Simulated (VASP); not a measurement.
# TiC (Fm-3m) in VASP: single point with HSE06

Aim: the single point of TiC with HSE06.

All numbers are computed with VASP 6.6.1; they aren't measurements. Logs are shortened: lines on timing, memory, paths and dates and some standing lists are left out, and cuts for length are marked.

## Step 1: The cell of the first run

Symmetry: Fm-3m, No. 225, cubic system. The conventional cell has a = 4.333 Å, b = 4.333 Å, c = 4.333 Å, α = 90.00°, β = 90.00°, γ = 90.00°. Ti (site symmetry m-3m) has 6 C at 2.17 Å within 2.9 Å. C (site symmetry m-3m) has 6 Ti at 2.17 Å within 2.9 Å.

## Step 2: Single point, HSE06

POSCAR

```
TiC
1.0
    0.0000000000      2.1664107367      2.1664107367
    2.1664107367      0.0000000000      2.1664107367
    2.1664107367      2.1664107367      0.0000000000
Ti C
1 1
Direct
    0.0000000000      0.0000000000      0.0000000000
    0.5000000000      0.5000000000      0.5000000000
```

INCAR.step1

```
SYSTEM = TiC
ALGO     = Normal         ! electronic algorithm
EDIFF    = 1E-5           ! SCF threshold, eV
ENCUT    = 520            ! plane-wave cutoff, eV
GGA      = PE             ! functional
ISIF     = 2              ! what is computed and relaxed
ISMEAR   = 0              ! smearing method
KPAR     = 4            
LASPH    = .TRUE.         ! aspherical terms in the spheres
LCHARG   = .FALSE.        ! write CHGCAR
LREAL    = .FALSE.        ! projectors in reciprocal space
LWAVE    = .TRUE.         ! write WAVECAR
NBANDS   = 15             ! bands
NELM     = 60             ! most SCF steps
PREC     = Accurate       ! precision mode
SIGMA    = 0.1            ! smearing width, eV
```

INCAR.step2

```
SYSTEM = TiC
ALGO     = Normal         ! electronic algorithm
EDIFF    = 1E-6           ! SCF threshold, eV
ENCUT    = 520            ! plane-wave cutoff, eV
GGA      = PE             ! functional
HFSCREEN = 0.2079         ! screening, 1/A
ISIF     = 2              ! what is computed and relaxed
ISMEAR   = 0              ! smearing method
ISTART   = 1            
KPAR     = 4            
LASPH    = .TRUE.         ! aspherical terms in the spheres
LCHARG   = .FALSE.        ! write CHGCAR
LHFCALC  = .TRUE.         ! exact exchange
LREAL    = .FALSE.        ! projectors in reciprocal space
LWAVE    = .FALSE.        ! write WAVECAR
NBANDS   = 15             ! bands
NELM     = 60             ! most SCF steps
PREC     = Accurate       ! precision mode
PRECFOCK = Normal       
SIGMA    = 0.1            ! smearing width, eV
```

KPOINTS

```
k-points
0
G
  10 10 10
  0 0 0
```

Potentials or basis: VASP PAW PBE potentials, release 64 (Ti_sv, C).

Launch:

```sh
cat potpaw_PBE.64/Ti_sv/POTCAR potpaw_PBE.64/C/POTCAR > POTCAR
cp INCAR.step1 INCAR
mpirun -np 4 vasp_std > vasp.out
cp INCAR.step2 INCAR
mpirun -np 4 vasp_std > vasp.out
```

OUTCAR:

```text
SYSTEM = TiC
   EDIFF = 1E-6
   ENCUT = 520
   GGA = PE
   HFSCREEN = 0.2079
   ISIF = 2
   ISMEAR = 0
   ISTART = 1
   LASPH = .TRUE.
   LHFCALC = .TRUE.
   LREAL = .FALSE.
   NELM = 60
   PREC = Accurate
   PRECFOCK = Normal

 ion  position               nearest neighbor table
   1  0.000  0.000  0.000-   2 2.17   2 2.17   2 2.17   2 2.17   2 2.17   2 2.17
   2  0.500  0.500  0.500-   1 2.17   1 2.17   1 2.17   1 2.17   1 2.17   1 2.17

  LATTYP: Found a face centered cubic cell.
 ALAT       =     4.3328214734

  Lattice vectors:

 A1 = (   0.0000000000,   2.1664107367,   2.1664107367)
 A2 = (   2.1664107367,   0.0000000000,   2.1664107367)
 A3 = (   2.1664107367,   2.1664107367,   0.0000000000)

Analysis of symmetry for initial positions (statically):
=====================================================================
 Subroutine PRICEL returns:
 Original cell was already a primitive cell.

 Routine SETGRP: Setting up the symmetry group for a
 face centered cubic supercell.

 Subroutine GETGRP returns: Found 48 space group operations
 (whereof 48 operations were pure point group operations)
 out of a pool of 48 trial point group operations.

The static configuration has the point symmetry O_h .

Analysis of symmetry for dynamics (positions and initial velocities):
=====================================================================
 Subroutine PRICEL returns:
 Original cell was already a primitive cell.

 Routine SETGRP: Setting up the symmetry group for a
 face centered cubic supercell.

 Subroutine GETGRP returns: Found 48 space group operations
 (whereof 48 operations were pure point group operations)
 out of a pool of 48 trial point group operations.

The dynamic configuration has the point symmetry O_h .

 Subroutine INISYM returns: Found 48 space group operations
 (whereof 48 operations are pure point group operations),
 and found     1 'primitive' translations

----------------------------------------------------------------------------------------

                                     Primitive cell

  volume of cell :      20.3354

  direct lattice vectors                    reciprocal lattice vectors
     0.000000000  2.166410737  2.166410737    -0.230796493  0.230796493  0.230796493
     2.166410737  0.000000000  2.166410737     0.230796493 -0.230796493  0.230796493
     2.166410737  2.166410737  0.000000000     0.230796493  0.230796493 -0.230796493

  length of vectors
     3.063767446  3.063767446  3.063767446     0.399751252  0.399751252  0.399751252

  position of ions in fractional coordinates (direct lattice)
     0.000000000  0.000000000  0.000000000
[... 100 lines left out ...]
  Fermi-wavevector in a.u.,A,eV,Ry     =   1.511346  2.856031 31.077993  2.284168
  Thomas-Fermi vector in A             =   2.621416
   LORBIT       =      0    0 simple, 1 ext, 2 COOP (PROOUT), +10 PAW based schemes
   GGA     = PE    functional components
   LHFCALC =     T    Hartree Fock is set to
   PRECFOCK=normal    Normal, Fast or Accurate (Low or Medium for compatibility)
   ENCUT4O =  -1.0   cutoff for four orbital integrals eV
   NKREDX  =     1    reduce k-point grid by
   NKREDY  =     1    reduce k-point grid by
   NKREDZ  =     1    reduce k-point grid by
   AEXX    =    0.2500 exact exchange contribution
   HFSCREEN=    0.2079 screening length (either q_TF or 0.3 A-1)
   HFSCREENC=   0.2079 screening length for correlation (either q_TF or 0.3 A-1)
   ENCUTFOCK=  -1.0 apply spherical cutoff to Coloumb kernel
   IVDW    =     0    specifies the selected vdW correction
   LEPSILON=     F    determine dielectric tensor
   LRPA    =     F    only Hartree local field effects (RPA)
 non-spin polarized calculation
 Gauss-broadening in eV      SIGMA  =   0.10
  energy-cutoff  :      520.00
  volume of cell :       20.34
 maximum number of plane-waves:       568
  NGX = 18; NGY = 18; NGZ = 18

 number of electron      16.0000000 magnetization

 Free energy of the ion-electron system (eV)
  ---------------------------------------------------
  ext. energy  EPLUGINS =         0.00000000
  ---------------------------------------------------
  free energy    TOTEN  =       -22.02957549 eV

  energy without entropy =      -22.02878258  energy(sigma->0) =      -22.02917904

 E-fermi :   9.4776     XC(G=0): -10.3845

 val. band max:        9.3971709378   @ k =   0.1000   0.0000   0.0000
 cond. band min:       9.5073924561   @ k =   0.2000   0.2000   0.0000
 fundamental gap:      0.1102215183
 Fermi energy:         9.4776031243

 k-point     1 :       0.0000    0.0000    0.0000
  band No.  band energies     occupation
      1     -52.0863      2.00000
      2     -26.4529      2.00000
      3     -26.4529      2.00000
      4     -26.4529      2.00000
      5      -4.9107      2.00000
      6      10.6387      0.00000
      7      10.6387      0.00000
      8      10.6387      0.00000
      9      11.1986      0.00000
     10      11.1986      0.00000
     11      11.1986      0.00000
     12      11.3738      0.00000
     13      11.3738      0.00000
     14      20.8460      0.00000
[... 401 lines left out ...]
      2     -26.8464      2.00000
      3     -26.6070      2.00000
      4     -26.5900      2.00000
      5      -2.4329      2.00000
      6       4.5770      2.00000
      7       7.3473      2.00000
      8       8.3476      2.00000
      9       9.7918      0.00001
     10      12.8350      0.00000
     11      14.2792      0.00000
     12      14.4443      0.00000
     13      16.8492      0.00000
     14      23.3260      0.00000
     15      24.8430      0.00000

 [... further k-points ...]

------------------------ aborting loop because EDIFF is reached ----------------------------------------

  FORCE on cell =-STRESS in cart. coord.  units (eV):
  Direction    XX          YY          ZZ          XY          YZ          ZX
  --------------------------------------------------------------------------------------
  -------------------------------------------------------------------------------------
  Total       -0.6505247     -0.6505247     -0.6505247     -0.0000000      0.0000000      0.0000000
  in kB      -51.2533172    -51.2533172    -51.2533172     -0.0000000      0.0000000      0.0000000
  external PRESSURE =     -51.2533172 kB  Pullay stress =       0.0000000 kB

 VOLUME and BASIS-vectors are now :
 -----------------------------------------------------------------------------
  energy-cutoff  :      520.00
  volume of cell :       20.34
      direct lattice vectors                 reciprocal lattice vectors
     0.000000000  2.166410737  2.166410737    -0.230796493  0.230796493  0.230796493
     2.166410737  0.000000000  2.166410737     0.230796493 -0.230796493  0.230796493
     2.166410737  2.166410737  0.000000000     0.230796493  0.230796493 -0.230796493

 POSITION                                       TOTAL-FORCE (eV/Angst)
 -----------------------------------------------------------------------------------
      0.00000      0.00000      0.00000         0.000000     -0.000000     -0.000000
      2.16641      2.16641      2.16641         0.000000      0.000000      0.000000
 -----------------------------------------------------------------------------------
    total drift:                               -0.000000     -0.000000     -0.000000

  FREE ENERGIE OF THE ION-ELECTRON SYSTEM (eV)
  ---------------------------------------------------
  free  energy   TOTEN  =       -22.0295754938 eV

  energy  without entropy=      -22.0287825824  energy(sigma->0) =      -22.02917904
```

OSZICAR.step1:

```text
N       E                     dE             d eps       ncg     rms          rms(c)
DAV:   1     0.119182702234E+03    0.11918E+03   -0.79498E+03  1417   0.127E+03
DAV:   2    -0.167836822705E+02   -0.13597E+03   -0.12690E+03  1536   0.332E+02
DAV:   3    -0.240832489909E+02   -0.72996E+01   -0.71789E+01  1779   0.775E+01
DAV:   4    -0.243204818054E+02   -0.23723E+00   -0.23704E+00  1810   0.127E+01
DAV:   5    -0.243246260206E+02   -0.41442E-02   -0.41432E-02  1739   0.165E+00    0.182E+01
DAV:   6    -0.193295707622E+02    0.49951E+01   -0.11865E+01  1994   0.563E+01    0.692E+00
DAV:   7    -0.187448192415E+02    0.58475E+00   -0.22041E+00  1645   0.208E+01    0.489E+00
DAV:   8    -0.187231433605E+02    0.21676E-01   -0.11262E-01  1544   0.337E+00    0.349E+00
DAV:   9    -0.187135262585E+02    0.96171E-02   -0.10396E-01  1886   0.457E+00    0.786E-01
DAV:  10    -0.187113120948E+02    0.22142E-02   -0.12775E-02  1761   0.152E+00    0.638E-01
DAV:  11    -0.187093915735E+02    0.19205E-02   -0.26039E-03  1698   0.690E-01    0.205E-01
DAV:  12    -0.187092134578E+02    0.17812E-03   -0.35072E-04  1879   0.274E-01    0.459E-02
DAV:  13    -0.187091979097E+02    0.15548E-04   -0.55937E-05  1620   0.751E-02    0.508E-03
DAV:  14    -0.187091982867E+02   -0.37701E-06   -0.19573E-06   803   0.133E-02
   1 F= -.18709198E+02 E0= -.18708489E+02  d E =-.141842E-02
```

Run time: 41 min. Hardware: 4 MPI ranks of Intel Xeon 6975P-C (Granite Rapids), shared host; peak memory 0.27 GiB.

Results:

| Item | Value |
| --- | --- |
| Free energy | -22.0296 eV |
| Pressure | -5.1 GPa |
| Band gap on the k mesh | zero (bands 8 and 9 overlap by 1.82 eV) |

Levels at points of the mesh, in eV from the Fermi level:
```tsv
k point	band 6	band 7	band 8	band 9	band 10	band 11
(0.00, 0.00, 0.00)	1.16	1.16	1.16	1.72	1.72	1.72
(0.50, 0.00, 0.00)	-6.99	-3.65	-3.65	3.80	3.80	5.08
(0.50, 0.50, 0.00)	-4.41	-1.64	-0.37	-0.37	3.08	4.49
```

Caveat: the cell stands under tension; the PAW data sets were made with another functional, which shifts forces and pressure a little.

The gap in the log of VASP goes by the Fermi energy; the results here count the filled bands.